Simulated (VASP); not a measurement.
# Al in VASP: single point with PBE

Aim: the single point of Al with PBE.

Program: VASP 6.6.1. These are calculated values, not measurements. Logs are shortened: lines on timing, memory, paths and dates and some standing lists are left out, and cuts for length are marked.

### 1 The cell of the first run

The cell holds a slab with vacuum, 2 atoms: a = 3.859 Å, b = 3.859 Å, c = 15.000 Å, α = 90.00°, β = 90.00°, γ = 90.00°.

### 2 Single point, PBE (atoms taken out)

Input file INCAR:

```
SYSTEM = Al
ALGO = Normal
DIPOL = 0.5 0.5 0.500
EDIFF = 1E-6
ENCUT = 400
GGA = PE
GGA_COMPAT = .False.
IDIPOL = 3
ISIF = 2
ISMEAR = 0
LASPH = .True.
LCHARG = .False.
LDIPOL = .True.
LREAL = .False.
LWAVE = .False.
NBANDS = 10
NELM = 120
NELMDL = -8
PREC = Accurate
SIGMA = 0.1
```

Input file KPOINTS:

```
k-points
0
Gamma
  9 9 1
  0 0 0
```

Input file POSCAR:

```
Al
1.0
    3.8591726213      0.0000000000      0.0000000000
    0.0000000000      3.8591726213      0.0000000000
    0.0000000000      0.0000000000     15.0000000000
Al
2
Direct
    0.5000000000      0.0000000000      0.5000000000
    0.0000000000      0.5000000000      0.5000000000
```

Potentials or basis: VASP PAW PBE potentials, release 64 (Al).

Command:

```
$ cat potpaw_PBE.64/Al/POTCAR > POTCAR
$ mpirun -np 1 vasp_std > vasp.out
```

OUTCAR:

```text
SYSTEM = Al
   EDIFF = 1E-6
   ENCUT = 400
   GGA = PE
   ISIF = 2
   ISMEAR = 0
   LASPH = .True.
   LREAL = .False.
   NELM = 120
   NELMDL = -8
   PREC = Accurate

 ion  position               nearest neighbor table
   1  0.500  0.000  0.500-   2 2.73   2 2.73   2 2.73   2 2.73
   2  0.000  0.500  0.500-   1 2.73   1 2.73   1 2.73   1 2.73

  LATTYP: Found a simple tetragonal cell.
 ALAT       =     3.8591726213
 C/A-ratio  =     3.8868434952

  Lattice vectors:

 A1 = (   3.8591726213,   0.0000000000,   0.0000000000)
 A2 = (   0.0000000000,   3.8591726213,   0.0000000000)
 A3 = (   0.0000000000,   0.0000000000,  15.0000000000)

Analysis of symmetry for initial positions (statically):
=====================================================================
 Subroutine PRICEL returns following result:

  LATTYP: Found a simple tetragonal cell.
 ALAT       =     2.7288471303
 C/A-ratio  =     5.4968267858

  Lattice vectors:

 A1 = (   1.9295863106,  -1.9295863107,   0.0000000000)
 A2 = (   1.9295863106,   1.9295863106,   0.0000000000)
 A3 = (   0.0000000000,   0.0000000000,  15.0000000000)

   2 primitive cells build up your supercell.

 Routine SETGRP: Setting up the symmetry group for a
 simple tetragonal supercell.

 Subroutine GETGRP returns: Found 16 space group operations
 (whereof 16 operations were pure point group operations)
 out of a pool of 16 trial point group operations.

The static configuration has the point symmetry D_4h.

Analysis of symmetry for dynamics (positions and initial velocities):
=====================================================================
 Subroutine PRICEL returns following result:

  LATTYP: Found a simple tetragonal cell.
 ALAT       =     2.7288471303
 C/A-ratio  =     5.4968267858

  Lattice vectors:

 A1 = (   1.9295863106,  -1.9295863107,   0.0000000000)
 A2 = (   1.9295863106,   1.9295863106,   0.0000000000)
 A3 = (   0.0000000000,   0.0000000000,  15.0000000000)

   2 primitive cells build up your supercell.

 Routine SETGRP: Setting up the symmetry group for a
 simple tetragonal supercell.

 Subroutine GETGRP returns: Found 16 space group operations
 (whereof 16 operations were pure point group operations)
 out of a pool of 16 trial point group operations.

The dynamic configuration has the point symmetry D_4h.

 Subroutine INISYM returns: Found 16 space group operations
 (whereof 16 operations are pure point group operations),
 and found     2 'primitive' translations

----------------------------------------------------------------------------------------

                                     Primitive cell

  volume of cell :     111.6991

  direct lattice vectors                    reciprocal lattice vectors
     1.929586311 -1.929586311  0.000000000     0.259122900 -0.259122900  0.000000000
     1.929586311  1.929586311  0.000000000     0.259122900  0.259122900  0.000000000
     0.000000000  0.000000000 15.000000000     0.000000000  0.000000000  0.066666667

  length of vectors
     2.728847130  2.728847130 15.000000000     0.366455119  0.366455119  0.066666667

  position of ions in fractional coordinates (direct lattice)
     0.500000000  0.500000000  0.500000000

  ion indices of the primitive-cell ions
   primitive index   ion index
                 1           1

----------------------------------------------------------------------------------------

 KPOINTS: k-points

Automatic generation of k-mesh.
 Grid dimensions read from file:
 generate k-points for:    9    9    1

 Generating k-lattice:

  Cartesian coordinates                     Fractional coordinates (reciprocal lattice)
     0.028791433  0.000000000  0.000000000     0.111111111  0.000000000  0.000000000
     0.000000000  0.028791433  0.000000000     0.000000000  0.111111111  0.000000000
     0.000000000  0.000000000  0.066666667     0.000000000  0.000000000  1.000000000

  Length of vectors
     0.028791433  0.028791433  0.066666667

  Shift w.r.t. Gamma in fractional coordinates (k-lattice)
     0.000000000  0.000000000  0.000000000

 Subroutine IBZKPT returns following result:
 ===========================================

 Found     15 irreducible k-points:

 Following reciprocal coordinates:
            Coordinates               Weight
  0.000000  0.000000  0.000000      1.000000
  0.111111  0.000000  0.000000      4.000000
  0.222222  0.000000  0.000000      4.000000
  0.333333  0.000000  0.000000      4.000000
  0.444444  0.000000  0.000000      4.000000
  0.111111  0.111111  0.000000      4.000000
  0.222222  0.111111  0.000000      8.000000
  0.333333  0.111111  0.000000      8.000000
  0.444444  0.111111  0.000000      8.000000
  0.222222  0.222222  0.000000      4.000000
  0.333333  0.222222  0.000000      8.000000
  0.444444  0.222222  0.000000      8.000000
  0.333333  0.333333  0.000000      4.000000
  0.444444  0.333333  0.000000      8.000000
  0.444444  0.444444  0.000000      4.000000
   k-points           NKPTS =     15   k-points in BZ     NKDIM =     15   number of bands    NBANDS=     10
   number of dos      NEDOS =    301   number of ions     NIONS =      2
   total plane-waves  NPLWV =  76832
   dimension x,y,z NGX =    28 NGY =   28 NGZ =   98
   dimension x,y,z NGXF=    56 NGYF=   56 NGZF=  196
   ions per type =               2
   NGX,Y,Z   is equivalent  to a cutoff of  12.06, 12.06, 10.86 a.u.
   NGXF,Y,Z  is equivalent  to a cutoff of  24.12, 24.12, 21.72 a.u.
 SYSTEM =  Al
   PREC   = accura    normal or accurate (medium, high low for compatibility)
   ISTART =      0    job   : 0-new  1-cont  2-samecut
   ICHARG =      2    charge: 1-file 2-atom 10-const
   ISPIN  =      1    spin polarized calculation?
   LNONCOLLINEAR =      F non collinear calculations
   LSORBIT =      F    spin-orbit coupling
   LASPH  =      T    aspherical Exc in radial PAW
   ENCUT  =  400.0 eV  29.40 Ry    5.42 a.u.   6.29  6.29 24.46*2*pi/ulx,y,z
   NELM   =    120;   NELMIN=  2; NELMDL= -8     # of ELM steps
   EDIFF  = 0.1E-05   stopping-criterion for ELM
   LREAL  =      F    real-space projection
   EDIFFG = 0.1E-04   stopping-criterion for IOM
   NSW    =      0    number of steps for IOM
   IBRION =     -1    ionic relax: 0-MD 1-quasi-New 2-CG
   NFREE  =      0    steps in history (QN), initial steepest desc. (CG)
   ISIF   =      2    stress and relaxation
   ISYM   =      2    0-nonsym 1-usesym 2-fastsym
   POTIM  = 0.5000    time-step for ionic-motion
   TEBEG  =    0.0;   TEEND  =   0.0 temperature during run
   PSTRESS=    0.0 pullay stress
   NELECT =       6.0000    total number of electrons
   NUPDOWN=      -1.0000    fix difference up-down
   EMIN   =  10.00;   EMAX   =-10.00  energy-range for DOS
   EFERMI =   0.00;   METHOD = LEGACY
   ISMEAR =     0;   SIGMA  =   0.10  broadening in eV -4-tet -1-fermi 0-gaus
   EFERMI_NEDOS =   21; number of points for ismear=-14 and -15
   IALGO  =     38    algorithm
   IMIX   =      4    mixing-type and parameters
     AMIX     =   0.40;   BMIX     =  1.00
     AMIX_MAG =   1.60;   BMIX_MAG =  1.00
  volume/ion in A,a.u.               =     111.70       753.78
  Fermi-wavevector in a.u.,A,eV,Ry     =   0.490266  0.926469  3.270310  0.240361
  Thomas-Fermi vector in A             =   1.493035
   LORBIT       =      0    0 simple, 1 ext, 2 COOP (PROOUT), +10 PAW based schemes
   GGA     = PE    functional components
   LHFCALC =     F    Hartree Fock is set to
   AEXX    =    0.0000 exact exchange contribution
   IVDW    =     0    specifies the selected vdW correction
   LEPSILON=     F    determine dielectric tensor
   LRPA    =     F    only Hartree local field effects (RPA)
 non-spin polarized calculation
 Gauss-broadening in eV      SIGMA  =   0.10
  energy-cutoff  :      400.00
  volume of cell :      223.40
 maximum number of plane-waves:      4082
 NGX is ok and might be reduce to    28
   NGX = 13   NGY = 13   NGZ = 49

 number of electron       6.0000000 magnetization

 dipolmoment           0.000000      0.000000     -0.000000 electrons x Angstroem

 Free energy of the ion-electron system (eV)
  ---------------------------------------------------
  ext. energy  EPLUGINS =         0.00000000
  ---------------------------------------------------
  free energy    TOTEN  =        -5.48910446 eV

  energy without entropy =       -5.47968105  energy(sigma->0) =       -5.48439276

 E-fermi :  -2.4008     XC(G=0):  -2.8173

 val. band max:       -2.6054815210   @ k =   0.1111   0.1111   0.0000
 cond. band min:      -2.3852373398   @ k =   0.4444   0.2222   0.0000
 fundamental gap:      0.2202441812
 Fermi energy:        -2.4007624020

 k-point     1 :       0.0000    0.0000    0.0000
  band No.  band energies     occupation
      1     -10.0192      2.00000
      2      -3.7862      2.00000
      3      -1.4524      0.00000
      4      -1.4524      0.00000
      5       0.2660      0.00000
      6       0.6403      0.00000
      7       1.2067      0.00000
      8       1.9253      0.00000
      9       2.2496      0.00000
     10       4.0270      0.00000

 k-point     2 :       0.1111    0.0000    0.0000
  band No.  band energies     occupation
      1      -9.8975      2.00000
      2      -3.6695      2.00000
      3      -2.6076      1.99656
      4      -1.3436      0.00000
      5       0.7282      0.00000
      6       0.7621      0.00000
      7       2.0485      0.00000
      8       2.2052      0.00000
      9       2.3719      0.00000
     10       3.1884      0.00000

 k-point     3 :       0.2222    0.0000    0.0000
  band No.  band energies     occupation
      1      -9.5329      2.00000
      2      -4.2326      2.00000
      3      -3.3198      2.00000
      4      -1.0171      0.00000
      5       1.1253      0.00000
      6       1.1402      0.00000
      7       1.7464      0.00000
      8       2.4179      0.00000
      9       2.7360      0.00000
     10       3.8735      0.00000
[... 131 lines left out ...]
 k-point    14 :       0.4444    0.3333    0.0000
  band No.  band energies     occupation
      1      -7.0204      2.00000
      2      -5.9696      2.00000
      3      -3.8361      2.00000
      4      -2.8170      2.00000
      5      -0.9392      0.00000
      6      -0.0219      0.00000
      7       2.7582      0.00000
      8       3.6577      0.00000
      9       3.7373      0.00000
     10       4.8016      0.00000

 k-point    15 :       0.4444    0.4444    0.0000
  band No.  band energies     occupation
      1      -6.2055      2.00000
      2      -5.3534      2.00000
      3      -4.9021      2.00000
      4      -4.0605      2.00000
      5      -0.2499      0.00000
      6       0.2477      0.00000
      7       2.0266      0.00000
      8       2.5225      0.00000
      9       4.5886      0.00000
     10       5.4956      0.00000

------------------------ aborting loop because EDIFF is reached ----------------------------------------

 vacuum level on the upper side and lower side of the slab       (xc-potential included)        -0.090        -0.090

  FORCE on cell =-STRESS in cart. coord.  units (eV):
  Direction    XX          YY          ZZ          XY          YZ          ZX
  --------------------------------------------------------------------------------------
  -------------------------------------------------------------------------------------
  Total       -1.2302276     -1.2302276     -0.0017831      0.0000000      0.0000000      0.0000000
  in kB       -8.8230019     -8.8230019     -0.0127879      0.0000000      0.0000000      0.0000000
  external PRESSURE =      -5.8862639 kB  Pullay stress =       0.0000000 kB

 VOLUME and BASIS-vectors are now :
 -----------------------------------------------------------------------------
  energy-cutoff  :      400.00
  volume of cell :      223.40
      direct lattice vectors                 reciprocal lattice vectors
     3.859172621  0.000000000  0.000000000     0.259122900  0.000000000  0.000000000
     0.000000000  3.859172621  0.000000000     0.000000000  0.259122900  0.000000000
     0.000000000  0.000000000 15.000000000     0.000000000  0.000000000  0.066666667

 POSITION                                       TOTAL-FORCE (eV/Angst)
 -----------------------------------------------------------------------------------
      1.92959      0.00000      7.50000         0.000000      0.000000     -0.000000
      0.00000      1.92959      7.50000        -0.000000     -0.000000      0.000000
 -----------------------------------------------------------------------------------
    total drift:                                0.000000      0.000000      0.000000

  FREE ENERGIE OF THE ION-ELECTRON SYSTEM (eV)
  ---------------------------------------------------
  free  energy   TOTEN  =        -5.4891044648 eV

  energy  without entropy=       -5.4796810452  energy(sigma->0) =       -5.48439276

 vacuum level on the upper side and lower side of the slab         1.853         1.853
```

It took 26 s on 1 thread of AMD EPYC 7R43 (Zen 3), shared host; peak memory 0.21 GiB.

Results:

```
Free energy            : -5.4891 eV
Band gap on the k mesh : zero (bands 3 and 4 overlap by 2.61 eV)
```

Caveat: the cell differs from its parent crystal (atoms taken out).

The gap in the log of VASP goes by the Fermi energy; the results here count the filled bands.